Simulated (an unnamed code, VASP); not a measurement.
Given: the input of a run of VASP 6.6.1 on Ge.

The input INCAR:

```
  ALGO = Normal
  EDIFF = 1E-7
  EDIFFG = -0.02
  ENCUT = 500
  GGA = LIBXC
  GGA_COMPAT = False
  IBRION = 2
  ISIF = 3
  ISMEAR = -1
  LASPH = True
  LCHARG = False
  LIBXC1 = GGA_X_PBE
  LIBXC2 = LDA_C_PW
  LREAL = False
  LWAVE = False
  NELM = 120
  NELMIN = 4
  NSW = 80
  PREC = Accurate
  SIGMA = 0.1
```

Contents of KPOINTS:

```
k-points
0
Gamma
  8 8 8
```

POSCAR

```
Ge
1.0
    0.0000000000      2.8289100000      2.8289100000
    2.8289100000      0.0000000000      2.8289100000
    2.8289100000      2.8289100000      0.0000000000
Ge
2
Direct
    0.7500000000      0.7500000000      0.7500000000
    0.5000000000      0.5000000000      0.5000000000
```

Potentials or basis: VASP PAW PBE potentials, release 64 (Ge_d).

Launch:

```console
$ cat potpaw_PBE.64/Ge_d/POTCAR > POTCAR
$ mpirun -np 1 vasp_std > vasp.out
```

Set up the same calculation for the unnamed code. Potentials there: all-electron PAW datasets made for the crystal.

As run (the cutoff follows the program's own potentials):

Contents of input.yaml:

```yaml
crystal:
  lattice:
    - [0.0, 2.82891, 2.82891]
    - [2.82891, 0.0, 2.82891]
    - [2.82891, 2.82891, 0.0]
  atoms:
    - { symbol: Ge, position: [0.75, 0.75, 0.75] }
    - { symbol: Ge, position: [0.5, 0.5, 0.5] }
kpoints:
  mp_grid: { grid: [8, 8, 8] }
scf:
  occupations: { method: fermi_dirac, width: 0.1 }
hamiltonian:
  xc: { exchange: pbe, correlation: lda }
  pseudopotentials: { kind: all_electron, datasets: crystal }
output:
  forces: true
  stress: true
relax:
  f_tol: 0.02
  max_steps: 60
  cell: {}
```

Potentials or basis: all-electron PAW datasets made for the crystal.

Launch:

```console
$ dft run input.yaml --threads 1 --pin off --max-ram 2560MiB --backend cpu --events-out ev --progress --plain --runs-dir out
```

Both were run:

|  | VASP | unnamed code | unnamed code less VASP |
| --- | --- | --- | --- |
| relaxed volume (Å³/atom) | 26.26 | 26.37 | +0.111 |
| relaxed cell length with the largest relative difference (Å) | 4.204 | 4.209 | +0.0059 |

VASP's potentials were made for PBE, not for pbe exchange, lda correlation. The unnamed code ran all-electron here, and VASP with PAW potentials.

Noted on VASP's run: the volume moved by over 15 %. Noted on the unnamed code's run: the volume moved by over 15 %.

Run times:

- unnamed code: 13 s of wall time on 1 thread of an Intel Xeon Platinum 8488C (Sapphire Rapids), started by `dft run input.yaml --threads 1 --pin off --max-ram 2560MiB --backend cpu --events-out ev --progress --plain --runs-dir out`.

Each run was timed once on a host shared with other jobs, which can slow it. The unnamed code's time covers its whole relaxation, of 5 steps. The unnamed code was a development build. These times show the scale of the cost.
